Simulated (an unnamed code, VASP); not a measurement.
## One calculation of MgCdO, two programs

```xyz
3
Lattice="3.2279 0.0000 0.0000 0.0000 3.2279 0.0000 0.0000 0.0000 4.4375" Properties=species:S:1:pos:R:3 pbc="T T T"
Mg    0.0000    0.0000    2.2188
Cd    0.0000    0.0000    0.0000
O     1.6139    1.6139    0.0000
```

Change from the starting cell: species swapped into the TiOF type (P4/mmm, No. 123).

Alike in both runs: task relaxation of cell and atoms; functional PBE; k mesh 6 × 6 × 4; occupations gaussian, width 0.1 eV; no spin polarisation.

```csv
,VASP,unnamed code
version,VASP 6.6.1,unnamed code
potentials or method,"VASP PAW PBE potentials, release 64 (Mg_sv, Cd_sv_GW, O), cutoff 750 eV","scalar-relativistic, plane waves, PAW"
valence electrons in the cell,36,36
```

|  | VASP | unnamed code | unnamed code less VASP |
| --- | --- | --- | --- |
| gap on the k mesh at the Fermi level, each at its own relaxed structure (eV) | none | none | - |
| relaxed volume (Å³/atom) | 20.16 | 22.49 | +2.330 |
| relaxed cell length with the largest relative difference (Å) | 5.992 | 6.704 | +0.7116 |

A gap of «none» marks a metal or a gap that the smearing closes. One of these differences is far larger than is usual between the two programs; its cause wasn't traced.

Noted on VASP's run: the volume moved by over 15 %.

Time and hardware:

|  | VASP | unnamed code |
| --- | --- | --- |
| wall time | not given | 19 s |
| run on | 1 core | 1 thread |
| processor | Intel Xeon 6975P-C (Granite Rapids) | Intel Xeon 6975P-C (Granite Rapids) |
| launch command | `mpirun -np 1 vasp_std > vasp.out` | `dft run input.yaml --threads 1 --pin off --max-ram 2560MiB --backend cpu --events-out ev --progress --plain --runs-dir out` |

Each run was timed once on a shared host, so it is rough. The unnamed code's time covers its whole relaxation, of 17 steps. The unnamed code was a development build. These times show the scale of the cost.
